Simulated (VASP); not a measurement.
Set up this calculation in VASP 6.6.1, as the native input.

| Item | Value |
| --- | --- |
| Task | single point |
| Functional | HF |
| Potentials or basis | VASP PAW PBE potentials, release 64 (Ag, Br) |
| Cutoff | 400 eV |
| k mesh | 4 × 4 × 4 |
| Occupations | gaussian, width 0.01 eV |
| Spin | no spin polarisation |
| Dipole correction | no |
| Grid for exact exchange (PRECFOCK) | Normal |
| Further INCAR settings | ALGO = Normal; EDIFF = 1e-06; NBANDS = 26 |

The system is AgBr.

```
Ag Br
1.0
     4.09212    0.00000    0.04146
     0.00000    4.09190    0.00000
    -0.05767    0.00000    5.78353
Ag Br
2 2
Direct
  0.74997 0.75000 0.74998
  0.25003 0.25000 0.25002
  0.24998 0.25000 0.75000
  0.75002 0.75000 0.25000
```

One way to write it, as run:

POSCAR

```
AgBr
1.0
    4.0921162106      0.0000000000      0.0414619171
    0.0000000000      4.0919047452      0.0000000000
   -0.0576709922      0.0000000000      5.7835259946
Ag Br
2 2
Direct
    0.7499714259      0.7500000000      0.7499778862
    0.2500285741      0.2500000000      0.2500221138
    0.2499845032      0.2500000000      0.7500035515
    0.7500154968      0.7500000000      0.2499964485
```

INCAR.step1

```
ALGO = Normal ; EDIFF = 1E-5
ENCUT = 400 ; GGA = PE
GGA_COMPAT = F ; ISIF = 2
ISMEAR = 0 ; KPAR = 4
LASPH = T ; LCHARG = F
LREAL = F ; LWAVE = T
NBANDS = 26 ; NELM = 120
PREC = Accurate ; SIGMA = 0.01
```

INCAR.step2

```
AEXX = 1.0 ; AGGAC = 0.0
ALDAC = 0.0 ; ALGO = Normal
EDIFF = 1E-6 ; ENCUT = 400
GGA = PE ; GGA_COMPAT = F
ISIF = 2 ; ISMEAR = 0
ISTART = 1 ; KPAR = 4
LASPH = T ; LCHARG = F
LHFCALC = T ; LREAL = F
LWAVE = F ; NBANDS = 26
NELM = 120 ; PREC = Accurate
PRECFOCK = Normal ; SIGMA = 0.01
```

KPOINTS

```
k-points
0
Gamma
  4 4 4
```

Potentials or basis: VASP PAW PBE potentials, release 64 (Ag, Br).

Run with:

```bash
$ cat potpaw_PBE.64/Ag/POTCAR potpaw_PBE.64/Br/POTCAR > POTCAR
$ cp INCAR.step1 INCAR
$ mpirun -np 4 vasp_std > vasp.out
$ cp INCAR.step2 INCAR
$ mpirun -np 4 vasp_std > vasp.out
```

It gave:

The pressure is 8.2 GPa and the band gap on the k mesh is 9.43 eV.

Caveat: the PAW data sets were made with another functional, which shifts forces and pressure a little.

Wall time 48 min on 4 MPI ranks on AMD EPYC 9R45 (Zen 5) (shared host), peak memory 0.21 GiB a rank.
